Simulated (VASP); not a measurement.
Wanted: the native input for a VASP 6.6.1 run.

```yaml
Task: single point
Functional: PBE
Dispersion: D3(BJ)
Potentials_or_basis: VASP PAW PBE potentials, release 64 (Cl, Si, H)
Cutoff: 400 eV
k_mesh: 3 × 2 × 1
Occupations: gaussian, width 0.05 eV
Spin: no spin polarisation
Dipole_correction: yes
Further_INCAR_settings: ALGO = Normal; EDIFF = 1e-06; NBANDS = 18; NELMDL = -8
```

The structure of Cl2SiH2 lies in POSCAR:

```
SiH2Cl2
1.0
    5.8227421241      0.0000000000      0.0000000000
    0.0000000000      7.6186784802      0.0000000000
    0.0000000000      0.0000000000     30.0021158446
Cl Si H
2 1 2
Direct
    0.5142498467      0.8773676991      0.6920746241
    0.3774962406      0.9879128756      0.5877189666
    0.4427122853      0.7770100428      0.6300787332
    0.6485361279      0.6851203611      0.6130623924
    0.2298035405      0.6714271503      0.6325481467
```

One way to write it, as run:

INCAR

```
SYSTEM = SiH2Cl2
PREC     = Accurate       ! precision mode
ENCUT    = 400            ! plane-wave cutoff, eV
EDIFF    = 1E-6           ! SCF threshold, eV
ISMEAR   = 0              ! smearing method
SIGMA    = 0.05           ! smearing width, eV
LREAL    = .FALSE.        ! projectors in reciprocal space
LASPH    = .TRUE.         ! aspherical terms in the spheres
NELM     = 120            ! most SCF steps
ALGO     = Normal         ! electronic algorithm
ISIF     = 2              ! what is computed and relaxed
LWAVE    = .FALSE.        ! write WAVECAR
LCHARG   = .FALSE.        ! write CHGCAR
LDIPOL   = .TRUE.       
IDIPOL   = 3            
DIPOL    = 0.5 0.5 0.631
GGA      = PE             ! functional
IVDW     = 12             ! dispersion correction
NBANDS   = 18             ! bands
GGA_COMPAT= .FALSE.      
NELMDL   = -8
```

KPOINTS

```
regular mesh
0
G
  3 2 1
  0 0 0
```

Potentials or basis: VASP PAW PBE potentials, release 64 (Cl, Si, H).

Run with:

```bash
$ cat potpaw_PBE.64/Cl/POTCAR potpaw_PBE.64/Si/POTCAR potpaw_PBE.64/H/POTCAR > POTCAR
$ mpirun -np 1 vasp_std > vasp.out
```

Results of the run:

| Quantity | Value |
| --- | --- |
| Largest force | 0.746 eV/Å |
| Gap between the frontier levels | 6.25 eV |
| Dispersion energy per atom | -0.030 eV |

Wall time 5.1 min on 1 thread of Intel Xeon 8481C (shared host), peak memory 0.79 GiB.
